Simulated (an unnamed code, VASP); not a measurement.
## C: VASP beside the unnamed code

INCAR

```
SYSTEM = C
ALGO = Normal ; EDIFF = 1E-6
ENCUT = 520 ; GGA = CA
ISIF = 2 ; ISMEAR = 0
LASPH = .TRUE. ; LCHARG = .FALSE.
LREAL = .FALSE. ; LWAVE = .FALSE.
NBANDS = 11 ; NELM = 100
PREC = Accurate ; SIGMA = 0.05
```

The input KPOINTS:

```
k-points
0
G
  12 12 12
  0 0 0
```

POSCAR

```
C
1.0
    0.0000000000      1.7098799263      1.8830907628
    1.7098799263      0.0000000000      1.8830907628
    1.7098799263      1.7098799263      0.0000000000
C
2
Direct
    0.5000000000      0.5000000000      0.5000000000
    0.7500000000      0.7500000000      0.7500000000
```

Input for the unnamed code:

```yaml
crystal:
  lattice:
    - [0.0, 1.7098799263, 1.8830907628]
    - [1.7098799263, 0.0, 1.8830907628]
    - [1.7098799263, 1.7098799263, 0.0]
  atoms:
    - { symbol: C, position: [0.5, 0.5, 0.5] }
    - { symbol: C, position: [0.75, 0.75, 0.75] }
basis:
  ecutwfc: 520.0
kpoints:
  mp_grid: { grid: [12, 12, 12] }
hamiltonian:
  xc: lda
  pseudopotentials: { kind: paw, paw: { folder: soft_1 } }
scf:
  occupations: { method: gaussian, width: 0.05 }
output:
  forces: true
  stress: true
  eigenvalues: true
```

Alike in both runs: task single point; functional LDA; k mesh 12 × 12 × 12; occupations gaussian, width 0.05 eV; no spin polarisation.

|  | VASP | unnamed code |
| --- | --- | --- |
| version | VASP 6.6.1 | unnamed code |
| potentials or method | VASP PAW LDA potentials, release 64 (C), cutoff 520 eV | scalar-relativistic, plane waves, PAW |
| valence electrons in the cell | 8 | 8 |

```tsv
	VASP	unnamed code	unnamed code less VASP
gap on the k mesh at the Fermi level (eV)	2.97	2.98	+0.008
least direct gap on the mesh (eV)	4.77	4.77	-0.002
pressure (GPa)	1.9	0.2	-1.68
traceless stress, the component that is largest in VASP (GPa)	-67.27	-67.37	-0.098
```

LDA's correlation is that of Perdew and Zunger in VASP and of Perdew and Wang (1992) in the unnamed code.

Run times:

- unnamed code: 1.2 s of wall time on 1 thread of an Arm Neoverse V2, started by `dft run input.yaml --threads 1 --pin off --max-ram 2048MiB --backend cpu --events-out ev --progress --plain --runs-dir out`.

Each time is that of a single run on a host shared with other jobs, which can slow it. A run may also have computed things that aren't shown. The unnamed code was a development build. These times show the scale of the cost.
